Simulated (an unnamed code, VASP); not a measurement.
# One calculation of Cr, two programs

Contents of POSCAR:

```
Cr
1.0
   -1.4149597590      1.4149597590      1.4149597590
    1.4149597590     -1.4149597590      1.4149597590
    1.4149597590      1.4149597590     -1.4149597590
Cr
1
Direct
    0.0000000000      0.0000000000      0.0000000000
```

File INCAR.step1:

```
SYSTEM = Cr
ALGO = Normal ; EDIFF = 1E-5
ENCUT = 550 ; GGA = PE
GGA_COMPAT = .False. ; ISMEAR = -1
LASPH = .True. ; LCHARG = .False.
LREAL = .False. ; LWAVE = .True.
NBANDS = 12 ; NELM = 120
PREC = Accurate ; SIGMA = 0.03
```

Contents of INCAR.step2:

```
SYSTEM = Cr
ALGO = Normal ; EDIFF = 1E-6
ENCUT = 550 ; GGA_COMPAT = .False.
ISIF = 2 ; ISMEAR = -1
ISTART = 1 ; LASPH = .True.
LCHARG = .False. ; LMIXTAU = .True.
LREAL = .False. ; LWAVE = .False.
METAGGA = R2SCAN ; NBANDS = 12
NELM = 120 ; PREC = Accurate
SIGMA = 0.03
```

The input KPOINTS:

```
k-points
0
Gamma
  15 15 15
  0 0 0
```

Input for the unnamed code:

```yaml
crystal:
  lattice:
    - [-1.414959759, 1.414959759, 1.414959759]
    - [1.414959759, -1.414959759, 1.414959759]
    - [1.414959759, 1.414959759, -1.414959759]
  atoms:
    - { symbol: Cr, position: [0.0, 0.0, 0.0] }
hamiltonian:
  xc: r2scan
  pseudopotentials:
    kind: paw
    paw:
      Cr: "pseudopotentials/Cr.paw"
basis:
  ecutwfc: 500
  fft_grid_basis: typed
kpoints:
  mp_grid: { grid: [15, 15, 15], shift: [0, 0, 0] }
magnetization:
  spin_polarized: false
scf:
  occupations: { method: fermi_dirac, width: 0.03 }
  lower_state_search: "off"
output:
  stress: true
```

Alike in both runs: task single point; functional r2SCAN; k mesh 15 × 15 × 15; occupations fermi-dirac, width 0.03 eV; no spin polarisation.

|  | VASP | unnamed code |
| --- | --- | --- |
| version | VASP 6.6.1 | unnamed code |
| potentials or method | VASP PAW PBE potentials, release 64 (Cr_pv) | plane waves (500 eV) with PAW, scalar-relativistic |
| plane-wave cutoff (eV) | 550 | 500 |
| valence electrons in the cell | 12 | 14 |

VASP gave:

- pressure (GPa): 0.6

Question: What did the unnamed code give for the same quantities?

Answer: Pressure (GPa): -0.1.

VASP's potentials were made for PBE, not for r2SCAN. VASP's potentials hold 12 valence electrons a cell and the unnamed code's 14, so a difference there can come from the potentials and not from the codes.

Run times:

|  | unnamed code | VASP |
| --- | --- | --- |
| wall time | 1.3 s | not given |
| run on | 2 threads | 1 core |
| processor | Arm Neoverse V1 | Intel Xeon 8259CL |
| launch command | `dft run input.yaml --threads 2 --pin off --max-ram 5120MiB --backend cpu --events-out ev --progress --plain --runs-dir out` | `mpirun -np 1 vasp_std > vasp.out` |

Each run was timed once on a shared host, so it is rough. A time includes anything else that the run computed. The unnamed code was a development build. These times show the scale of the cost.
